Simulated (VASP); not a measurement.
# PPt in VASP: notebook, part 2 of 2

VASP 6.6.1. Earlier steps stand in the parts before.

## Step 5: Single point, PBEsol (atom 2 (P) moved 0.08 Å along y)

File INCAR:

```
SYSTEM = PPt
ALGO = Normal
EDIFF = 1E-7
ENCUT = 520
GGA = PS
ISIF = 2
ISMEAR = 0
LASPH = .True.
LCHARG = .True.
LELF = .True.
LREAL = .False.
LVHAR = .True.
LWAVE = .False.
NBANDS = 14
NELM = 80
PREC = Accurate
SIGMA = 0.05
```

File KPOINTS:

```
k-points
0
Gamma
  12 12 12
  0 0 0
```

File POSCAR:

```
PPt
1.0
    0.0000000000      2.6512946464      2.6512946464
    2.6512946464      0.0000000000      2.6512946464
    2.6512946464      2.6512946464      0.0000000000
Pt P
1 1
Direct
    0.0000000000      0.0000000000      0.0000000000
    0.2650869689      0.2349130311      0.2650869689
```

Potentials or basis: VASP PAW PBE potentials, release 64 (Pt, P).

Launch:

```sh
> cat potpaw_PBE.64/Pt/POTCAR potpaw_PBE.64/P/POTCAR > POTCAR
> mpirun -np 1 vasp_std > vasp.out
```

OUTCAR:

```text
SYSTEM = PPt
   EDIFF = 1E-7
   ENCUT = 520
   GGA = PS
   ISIF = 2
   ISMEAR = 0
   LASPH = .True.
   LREAL = .False.
   NELM = 80
   PREC = Accurate

 ion  position               nearest neighbor table
   1  0.000  0.000  0.000-   2 2.25   2 2.25   2 2.34   2 2.34
   2  0.265  0.235  0.265-   1 2.25   1 2.25   1 2.34   1 2.34

  LATTYP: Found a face centered cubic cell.
 ALAT       =     5.3025892928

  Lattice vectors:

 A1 = (   0.0000000000,   2.6512946464,   2.6512946464)
 A2 = (   2.6512946464,   0.0000000000,   2.6512946464)
 A3 = (   2.6512946464,   2.6512946464,   0.0000000000)

Analysis of symmetry for initial positions (statically):
=====================================================================
 Subroutine PRICEL returns:
 Original cell was already a primitive cell.

 Routine SETGRP: Setting up the symmetry group for a
 face centered cubic supercell.

 Subroutine GETGRP returns: Found  4 space group operations
 (whereof  4 operations were pure point group operations)
 out of a pool of 48 trial point group operations.

The static configuration has the point symmetry C_2v.

Analysis of symmetry for dynamics (positions and initial velocities):
=====================================================================
 Subroutine PRICEL returns:
 Original cell was already a primitive cell.

 Routine SETGRP: Setting up the symmetry group for a
 face centered cubic supercell.

 Subroutine GETGRP returns: Found  4 space group operations
 (whereof  4 operations were pure point group operations)
 out of a pool of 48 trial point group operations.

The dynamic configuration has the point symmetry C_2v.

 Subroutine INISYM returns: Found  4 space group operations
 (whereof  4 operations are pure point group operations),
 and found     1 'primitive' translations

----------------------------------------------------------------------------------------

                                     Primitive cell

  volume of cell :      37.2738

  direct lattice vectors                    reciprocal lattice vectors
     0.000000000  2.651294646  2.651294646    -0.188587112  0.188587112  0.188587112
     2.651294646  0.000000000  2.651294646     0.188587112 -0.188587112  0.188587112
     2.651294646  2.651294646  0.000000000     0.188587112  0.188587112 -0.188587112

  length of vectors
     3.749496847  3.749496847  3.749496847     0.326642459  0.326642459  0.326642459

  position of ions in fractional coordinates (direct lattice)
     0.000000000  0.000000000  0.000000000
     0.265086969  0.234913031  0.265086969

  ion indices of the primitive-cell ions
   primitive index   ion index
                 1           1
                 2           2

----------------------------------------------------------------------------------------

 KPOINTS: k-points

Automatic generation of k-mesh.
 Grid dimensions read from file:
 generate k-points for:   12   12   12

 Generating k-lattice:

  Cartesian coordinates                     Fractional coordinates (reciprocal lattice)
    -0.015715593  0.015715593  0.015715593     0.083333333  0.000000000  0.000000000
     0.015715593 -0.015715593  0.015715593     0.000000000  0.083333333  0.000000000
     0.015715593  0.015715593 -0.015715593     0.000000000  0.000000000  0.083333333

  Length of vectors
     0.027220205  0.027220205  0.027220205

  Shift w.r.t. Gamma in fractional coordinates (k-lattice)
[... 37 lines left out ...]
   dimension x,y,z NGX =    28 NGY =   28 NGZ =   28
   dimension x,y,z NGXF=    56 NGYF=   56 NGZF=   56
   ions per type =               1   1
   NGX,Y,Z   is equivalent  to a cutoff of  12.41, 12.41, 12.41 a.u.
   NGXF,Y,Z  is equivalent  to a cutoff of  24.83, 24.83, 24.83 a.u.
 SYSTEM =  PPt
   PREC   = accura    normal or accurate (medium, high low for compatibility)
   ISTART =      0    job   : 0-new  1-cont  2-samecut
   ICHARG =      2    charge: 1-file 2-atom 10-const
   ISPIN  =      1    spin polarized calculation?
   LNONCOLLINEAR =      F non collinear calculations
   LSORBIT =      F    spin-orbit coupling
   LASPH  =      T    aspherical Exc in radial PAW
   ENCUT  =  520.0 eV  38.22 Ry    6.18 a.u.   6.97  6.97  6.97*2*pi/ulx,y,z
   NELM   =     80;   NELMIN=  2; NELMDL= -5     # of ELM steps
   EDIFF  = 0.1E-06   stopping-criterion for ELM
   LREAL  =      F    real-space projection
   EDIFFG = 0.1E-05   stopping-criterion for IOM
   NSW    =      0    number of steps for IOM
   IBRION =     -1    ionic relax: 0-MD 1-quasi-New 2-CG
   NFREE  =      0    steps in history (QN), initial steepest desc. (CG)
   ISIF   =      2    stress and relaxation
   ISYM   =      2    0-nonsym 1-usesym 2-fastsym
   POTIM  = 0.5000    time-step for ionic-motion
   TEBEG  =    0.0;   TEEND  =   0.0 temperature during run
   PSTRESS=    0.0 pullay stress
   NELECT =      15.0000    total number of electrons
   NUPDOWN=      -1.0000    fix difference up-down
   EMIN   =  10.00;   EMAX   =-10.00  energy-range for DOS
   EFERMI =   0.00;   METHOD = LEGACY
   ISMEAR =     0;   SIGMA  =   0.05  broadening in eV -4-tet -1-fermi 0-gaus
   EFERMI_NEDOS =   21; number of points for ismear=-14 and -15
   IALGO  =     38    algorithm
   IMIX   =      4    mixing-type and parameters
     AMIX     =   0.40;   BMIX     =  1.00
     AMIX_MAG =   1.60;   BMIX_MAG =  1.00
  volume/ion in A,a.u.               =      18.64       125.77
  Fermi-wavevector in a.u.,A,eV,Ry     =   1.208659  2.284035 19.876173  1.460857
  Thomas-Fermi vector in A             =   2.344260
   LORBIT       =      0    0 simple, 1 ext, 2 COOP (PROOUT), +10 PAW based schemes
   GGA     = PS    functional components
   LHFCALC =     F    Hartree Fock is set to
   AEXX    =    0.0000 exact exchange contribution
   IVDW    =     0    specifies the selected vdW correction
   LEPSILON=     F    determine dielectric tensor
   LRPA    =     F    only Hartree local field effects (RPA)
 non-spin polarized calculation
 Gauss-broadening in eV      SIGMA  =   0.05
  energy-cutoff  :      520.00
  volume of cell :       37.27
 maximum number of plane-waves:      1018
   NGX = 13   NGY = 13   NGZ = 13

 number of electron      15.0000001 magnetization

 Free energy of the ion-electron system (eV)
  ---------------------------------------------------
  ext. energy  EPLUGINS =         0.00000000
  ---------------------------------------------------
  free energy    TOTEN  =       -13.32357226 eV

  energy without entropy =      -13.32208365  energy(sigma->0) =      -13.32282795

 E-fermi :   7.4578     XC(G=0): -11.0498

 val. band max:        7.4402698366   @ k =   0.2500  -0.2500   0.5000
 cond. band min:       7.4589628309   @ k =   0.1667   0.0000  -0.1667
 fundamental gap:      0.0186929943
 Fermi energy:         7.4577547198

 k-point     1 :       0.0000    0.0000    0.0000
  band No.  band energies     occupation
      1      -5.8086      2.00000
      2       1.0255      2.00000
      3       1.1600      2.00000
      4       1.3431      2.00000
      5       3.5612      2.00000
      6       3.5923      2.00000
      7      10.5225      0.00000
      8      11.2696      0.00000
      9      11.7040      0.00000
     10      11.8314      0.00000
     11      14.1305      0.00000
     12      14.2460      0.00000
     13      14.3933      0.00000
     14      19.8100      0.00000
[... 377 lines left out ...]
      1      -4.7960      2.00000
      2       0.8071      2.00000
      3       1.6484      2.00000
      4       1.6684      2.00000
      5       3.4303      2.00000
      6       3.7114      2.00000
      7       6.3026      2.00000
      8       9.2198      0.00000
      9       9.7813      0.00000
     10      12.3515      0.00000
     11      14.7924      0.00000
     12      15.5661      0.00000
     13      15.9648      0.00000
     14      19.3813      0.00000

 [... further k-points ...]

------------------------ aborting loop because EDIFF is reached ----------------------------------------

  FORCE on cell =-STRESS in cart. coord.  units (eV):
  Direction    XX          YY          ZZ          XY          YZ          ZX
  --------------------------------------------------------------------------------------
  -------------------------------------------------------------------------------------
  Total        0.1576737     -0.0011246      0.1576737      0.0000000      0.0000000     -1.0889706
  in kB        6.7774417     -0.0483394      6.7774417      0.0000000      0.0000000    -46.8082864
  external PRESSURE =       4.5021813 kB  Pullay stress =       0.0000000 kB

 VOLUME and BASIS-vectors are now :
 -----------------------------------------------------------------------------
  energy-cutoff  :      520.00
  volume of cell :       37.27
      direct lattice vectors                 reciprocal lattice vectors
     0.000000000  2.651294646  2.651294646    -0.188587112  0.188587112  0.188587112
     2.651294646  0.000000000  2.651294646     0.188587112 -0.188587112  0.188587112
     2.651294646  2.651294646  0.000000000     0.188587112  0.188587112 -0.188587112

 POSITION                                       TOTAL-FORCE (eV/Angst)
 -----------------------------------------------------------------------------------
      0.00000      0.00000      0.00000         0.000000      0.928110      0.000000
      1.32565      1.40565      1.32565         0.000000     -0.928110      0.000000
 -----------------------------------------------------------------------------------
    total drift:                                0.000001      0.000110      0.000001

  FREE ENERGIE OF THE ION-ELECTRON SYSTEM (eV)
  ---------------------------------------------------
  free  energy   TOTEN  =       -13.3235722550 eV

  energy  without entropy=      -13.3220836464  energy(sigma->0) =      -13.32282795
```

Wall time 3.7 min (1 thread of Intel Xeon 8259CL, shared host); peak memory 0.28 GiB.

What came out:

```yaml
Free_energy: -13.3236 eV
Pressure: 0.5 GPa
Largest_force: 0.928 eV/Å
Band_gap_on_the_k_mesh: zero (an odd number of electrons rules out a gap without spin polarisation)
```

Forces in eV/Å, atoms in the order of the input:
```
Pt   0.000  0.928  0.000
P    0.000 -0.928  0.000
```

Stress tensor (GPa, compression positive):
```
 0.68  0.00 -4.68
 0.00  0.00  0.00
-4.68  0.00  0.68
```

Caveat: the cell differs from its parent crystal (atom 2 (P) moved 0.08 Å along y); the PAW data sets were made with another functional, which shifts forces and pressure a little; spin-orbit coupling is left out, which moves the levels of the heavy elements.

## Step 6: Overview

| cell | gap on the mesh (eV) | pressure (GPa) |
| --- | --- | --- |
| a = 3.774 Å, angles 60.0°, 2 atoms, atomic positions A | none | -2.9 |
| a = 3.799 Å, angles 60.0°, 2 atoms, atomic positions A | none | -5.5 |
| a = 3.787, b = 3.787, c = 3.749 Å, angles 60.3, 60.3, 59.3°, 2 atoms, atomic positions A | none | -3.0 |
| a = 3.749 Å, angles 60.0°, 2 atoms, atomic positions B | none | 0.5 |

Alike in all rows: task single point; level PBEsol; potentials or basis VASP PAW PBE potentials, release 64 (Pt, P); no spin polarisation; k mesh 12 × 12 × 12; cutoff (eV) 520; smearing gaussian 0.05 eV.

Caveats: the PAW data sets were made with another functional, which shifts forces and pressure a little; spin-orbit coupling is left out, which moves the levels of the heavy elements; the cell stands under tension (at least some runs).

Total energies depend on the potentials used, so only differences within one code and one set of settings carry meaning.

The gap in the log of VASP goes by the Fermi energy; the results here count the filled bands.